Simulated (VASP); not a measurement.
Write the native input for VASP 6.6.1 that does the following.

| Property | Result |
| --- | --- |
| Task | relaxation of cell and atoms |
| Functional | LDA |
| Potentials or basis | VASP PAW LDA potentials, release 64 (B, P) |
| Cutoff | 500 eV |
| k mesh | 12 × 12 × 12 |
| Occupations | gaussian, width 0.01 eV |
| Spin | no spin polarisation |
| Dipole correction | no |
| Further INCAR settings | ALGO = Normal; EDIFF = 1e-07; IBRION = 2; EDIFFG = -0.001; NSW = 80; ISIF = 3 |

The structure of BP lies in POSCAR:

```
BP
1.0
    0.0000000000      2.2452369710      2.2452369710
    2.2452369710      0.0000000000      2.2452369710
    2.2452369710      2.2452369710      0.0000000000
B P
1 1
Direct
    0.0000000000      0.0000000000      0.0000000000
    0.2500000000      0.2500000000      0.2500000000
```

These files were run (other wordings do the same):

INCAR

```
SYSTEM = BP
  PREC = Accurate
  ENCUT = 500
  EDIFF = 1E-7
  ISMEAR = 0
  SIGMA = 0.01
  LREAL = .False.
  LASPH = .True.
  NELM = 120
  ALGO = Normal
  ISIF = 3
  LWAVE = .False.
  LCHARG = .False.
  GGA = CA
  IBRION = 2
  NSW = 80
  EDIFFG = -0.001
  GGA_COMPAT = .False.
  NELMIN = 4
```

KPOINTS

```
Automatic mesh
0
Gamma
  12 12 12
  0 0 0
```

Potentials or basis: VASP PAW LDA potentials, release 64 (B, P).

Launch:

```console
$ cat potpaw_LDA.64/B/POTCAR potpaw_LDA.64/P/POTCAR > POTCAR
$ mpirun -np 1 vasp_std > vasp.out
```

It gave:

```
Relaxed volume                        : 11.31 Å³/atom
Relaxed cell                          : a = 3.175 Å, b = 3.175 Å, c = 3.175 Å, α = 60.00°, β = 60.00°, γ = 60.00°
Space group after relaxing (to 0.1 Å) : F-43m (No. 216)
Energy gained by relaxing             : 0.0 meV/atom
Ionic steps                           : 3
Pressure after relaxing               : 0.0 GPa
Band gap on the k mesh                : 1.14 eV (least direct gap 3.43 eV)
```

Run time: 8.6 s on 1 thread of Intel(R) Xeon(R) Processor (Emerald Rapids), with other jobs on the host, peak memory 0.13 GiB.
